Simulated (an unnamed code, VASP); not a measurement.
Two plane-wave programs on Ga4As3N

```
Ga As N
1.0
     3.65279    0.00000    0.00000
     0.00000    3.65279    0.00000
     0.00000    0.00000   10.85853
Ga As N
4 3 1
Direct
  0.00000 0.00000 0.50000
  0.50000 0.50000 0.32073
  0.00000 0.00000 0.00000
  0.50000 0.50000 0.67927
  0.00000 0.00000 0.73324
  0.00000 0.00000 0.26676
  0.50000 0.50000 0.00000
  0.50000 0.50000 0.50000
```

Alike in both runs: functional PBE; k mesh 10 × 10 × 4; occupations gaussian, width 0.1 eV; no spin polarisation.

The unnamed code relaxed the structure, and its values are those at the end. VASP's run is a single point on that final structure, the one shown.

```csv
,VASP,unnamed code
version,VASP 6.6.1,unnamed code
potentials or method,"VASP PAW PBE potentials, release 64 (Ga_d, As, N)","scalar-relativistic, plane waves, PAW"
plane-wave cutoff (eV),520,420
valence electrons in the cell,72,102
```

|  | VASP | unnamed code | unnamed code less VASP |
| --- | --- | --- | --- |
| gap on the k mesh at the Fermi level (eV) | none | none | - |
| pressure (GPa) | 0.2 | 0.0 | -0.20 |
| rms of the force components (eV/Å) | 0.008 | 0.000 | -0.0076 |

A gap of «none» marks a metal or a gap that the smearing closes. With one functional, cell and mesh, what is left measures potentials, basis and numerics. VASP's potentials hold 72 valence electrons a cell and the unnamed code's 102, so a difference there can come from the potentials and not from the codes.

Run times:

|  | unnamed code | VASP |
| --- | --- | --- |
| wall time | 7.0 min | not given |
| run on | 1 thread | 1 core |
| processor | AMD EPYC (Zen 3) | Intel Xeon Platinum 8488C (Sapphire Rapids) |
| launch command | `dft run input.yaml --threads 1 --pin off --max-ram 2560MiB --backend cpu --events-out ev --progress --plain --runs-dir out` | `mpirun -np 1 vasp_std > vasp.out` |

Each run was timed once on a shared host, so it is rough. The unnamed code's time covers its whole relaxation, of 7 steps. The unnamed code was a development build.
